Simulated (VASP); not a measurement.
**Ti: single point with PBE**

Ti:

```xyz
2
Lattice="2.9252 0.0000 0.0000 -1.4626 2.5333 0.0000 0.0000 0.0000 4.6407" Properties=species:S:1:pos:R:3 pbc="T T T"
Ti    0.0000    1.6889    1.1602
Ti    1.4626    0.8444    3.4805
```

```
Program             : VASP 6.6.1
Task                : single point
Functional          : PBE
Potentials or basis : VASP PAW PBE potentials, release 64 (Ti_sv)
Cutoff              : 500 eV
k mesh              : 11 × 11 × 6
Occupations         : fermi-dirac, width 0.1 eV
Spin                : no spin polarisation
```

```json
{
 "Pressure": "1.2 GPa",
 "Band gap on the k mesh": "zero (bands 12 and 13 overlap by 1.01 eV)"
}
```

Stress tensor (GPa, compression positive):
```
1.24 0.00 0.00
0.00 1.24 0.00
0.00 0.00 1.03
```

Levels at points of the mesh, in eV from the Fermi level:
| k point | band 9 | band 10 | band 11 | band 12 | band 13 | band 14 | band 15 | band 16 |
| --- | --- | --- | --- | --- | --- | --- | --- | --- |
| (0.00, 0.00, 0.00) | -6.22 | -2.69 | 0.80 | 0.80 | 0.80 | 0.91 | 1.30 | 1.30 |
| (0.00, 0.00, 0.50) | -4.35 | -4.35 | 0.10 | 0.10 | 0.71 | 0.71 | 0.71 | 0.71 |

Run time: 57 s on 1 thread of Intel(R) Xeon(R) Processor (Emerald Rapids), on a shared host, peak memory 0.17 GiB.
